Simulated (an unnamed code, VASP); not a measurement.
# One calculation of CsI, two programs

POSCAR

```
CsI
1.0
    4.5049805596      0.0000000000      0.0000000000
    0.0000000000      4.5049805596      0.0000000000
    0.0000000000      0.0000000000      4.5049805596
Cs I
1 1
Direct
    0.0000000000      0.0000000000      0.0000000000
    0.5000000000      0.5000000000      0.5000000000
```

Contents of INCAR.step1:

```
SYSTEM = CsI
  ALGO = Normal
  EDIFF = 1E-5
  ENCUT = 550
  GGA = PE
  GGA_COMPAT = .False.
  ISMEAR = 0
  LASPH = .True.
  LCHARG = .False.
  LREAL = .False.
  LSORBIT = .True.
  LWAVE = .True.
  MAGMOM = 0 0 0 0 0 0
  NBANDS = 28
  NELM = 200
  PREC = Accurate
  SIGMA = 0.05
```

File INCAR.step2:

```
SYSTEM = CsI
  ALGO = Normal
  EDIFF = 1E-6
  ENCUT = 550
  GGA_COMPAT = .False.
  ISIF = 2
  ISMEAR = 0
  ISTART = 1
  LASPH = .True.
  LCHARG = .False.
  LMIXTAU = .True.
  LORBIT = 11
  LORBMOM = .True.
  LREAL = .False.
  LSORBIT = .True.
  LWAVE = .False.
  MAGMOM = 0 0 0 0 0 0
  METAGGA = R2SCAN
  NBANDS = 28
  NELM = 200
  PREC = Accurate
  SIGMA = 0.05
```

Contents of KPOINTS:

```
k-points
0
Gamma
  4 4 4
  0 0 0
```

Input for the unnamed code:

```yaml
crystal:
  lattice:
    - [4.5049805596, 0.0, 0.0]
    - [0.0, 4.5049805596, 0.0]
    - [0.0, 0.0, 4.5049805596]
  atoms:
    - { symbol: Cs, position: [0.0, 0.0, 0.0] }
    - { symbol: I, position: [0.5, 0.5, 0.5] }
basis:
  ecutwfc: 500
  ecutrho_ratio: 4
kpoints:
  mp_grid: { grid: [4, 4, 4] }
hamiltonian:
  xc: r2scan
scf:
  occupations: { method: gaussian, width: 0.05 }
output:
  forces: true
  stress: true
  eigenvalues: true
  populations: true
  topological_invariants: true
magnetization:
  noncollinear: true
  spin_orbit: true
```

Alike in both runs: task single point; functional r2SCAN; k mesh 4 × 4 × 4; occupations gaussian, width 0.05 eV; non-collinear spin, spin-orbit coupling.

```csv
,VASP,unnamed code
version,VASP 6.6.1,unnamed code
potentials or method,"VASP PAW PBE potentials, release 64 (Cs_sv, I)","plane waves, PAW"
plane-wave cutoff (eV),550,500
valence electrons in the cell,16,26
```

The unnamed code gave:

```
pressure (GPa) : 1.0
```

Problem. Which values does VASP return?

Solution. Pressure (GPa): 1.1.

VASP's potentials were made for PBE, not for r2SCAN. With one functional, cell and mesh, what is left measures potentials, basis and numerics. VASP's potentials hold 16 valence electrons a cell and the unnamed code's 26, so a difference there can come from the potentials and not from the codes.

Run times:

|  | unnamed code | VASP |
| --- | --- | --- |
| wall time | 19 s | not given |
| run on | 4 threads | 1 core |
| processor | Arm Neoverse V1 | Intel Xeon Platinum 8259CL (Skylake/Cascade Lake) |
| launch command | `dft run input.yaml --threads 4 --pin off --max-ram 9216MiB --backend cpu --events-out ev --progress --plain --runs-dir out` | `mpirun -np 1 vasp_ncl > vasp.out` |

Each run was timed once on a shared host, so it is rough. A time includes anything else that the run computed. The unnamed code was a development build. These times show the scale of the cost.
